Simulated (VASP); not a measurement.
Wanted: the native input for a VASP 6.6.1 run.

```
Task                   : single point
Functional             : PBEsol
Potentials or basis    : VASP PAW PBE potentials, release 64 (C)
Cutoff                 : 520 eV
k mesh                 : 18 × 18 × 6
Occupations            : gaussian, width 0.15 eV
Spin                   : no spin polarisation
Dipole correction      : no
Further INCAR settings : ALGO = Normal; EDIFF = 1e-07; NBANDS = 16
```

The structure of C lies in POSCAR:

```
C
1.0
    2.3439101848      0.0000000000      0.0000000000
   -1.1719550924      2.1293252536      0.0000000000
    0.0000000000      0.0000000000      7.2458067263
C
4
Direct
    0.0000000000      0.0000000000      0.0025000000
    0.0000000000      0.0000000000      0.5025000000
    0.3333333333      0.6666666667      0.0025000000
    0.6666666667      0.3333333333      0.5025000000
```

One way to write it, as run:

INCAR

```
PREC = Accurate
ENCUT = 520
EDIFF = 1E-7
ISMEAR = 0
SIGMA = 0.15
LREAL = F
LASPH = T
NELM = 60
ALGO = Normal
ISIF = 2
LWAVE = F
LCHARG = F
GGA = PS
NBANDS = 16
```

KPOINTS

```
Automatic mesh
0
Gamma
  18 18 6
```

Potentials or basis: VASP PAW PBE potentials, release 64 (C).

Launch:

```bash
$ cat potpaw_PBE.64/C/POTCAR > POTCAR
$ mpirun -np 1 vasp_std > vasp.out
```

It gave:

```yaml
Pressure: 21.9 GPa
Largest_force: 0.831 eV/Å
```

Caveat: the stress differs along the axes, from -0 to 56 GPa; this functional lacks dispersion, which binds layers or chains, so the pressure and a relaxed spacing across them are unreliable; the PAW data sets were made with another functional, which shifts forces and pressure a little.

Run time: 110 s on 1 thread of AMD EPYC 9R45 96-Core Processor (Zen 5), with other jobs on the host, peak memory 0.23 GiB.
